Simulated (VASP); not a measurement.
Crystal: Rh.

```
CELL_PARAMETERS angstrom
2.82975 0.00000 0.00000
-1.41488 2.45064 0.00000
0.00000 0.00000 4.55391
ATOMIC_POSITIONS crystal
Rh 0.66667 0.33333 0.75000
Rh 0.33333 0.66667 0.25000
```

This isn't the form of Rh at room conditions, which is fcc.

Base run:

| Quantity | Value |
| --- | --- |
| Program | VASP 6.6.1 |
| Functional | PBE |
| Potentials or basis | VASP PAW PBE potentials, release 64 (Rh_pv) |
| Cutoff | 500 eV |
| k mesh | 21 × 21 × 12 |
| Occupations | gaussian, width 0.15 eV |
| Spin | collinear spin, ferromagnetic start |
| Starting moments | [0.75, 0.75] μB |
| Fixed moment | 1.5 μB |

Its results: pressure -18.9 GPa; site moments Rh +0.76 μB.

Task: The run is repeated on the same cell with these changes: fixed moment from 1.5 μB to 1.25 μB; moments at the start from [0.75, 0.75] to [0.62, 0.62]. What comes out?

Result: Pressure -19.6 GPa; site moments Rh +0.63 μB.

Caveats: the cell stands under tension; the total moment is fixed, so each spin has its own Fermi level and the state may be an excited one.

Time and hardware: of two timed runs behind this (PBE single point; inputs of 2 atoms), the shorter took 2.3 min of wall time and the longer 7.7 min, on one MPI rank of Intel Xeon 6975P-C (Granite Rapids) or virtual AMD Turin. Launch command: `mpirun -np 1 vasp_std > vasp.out`. The hosts were shared with other jobs.
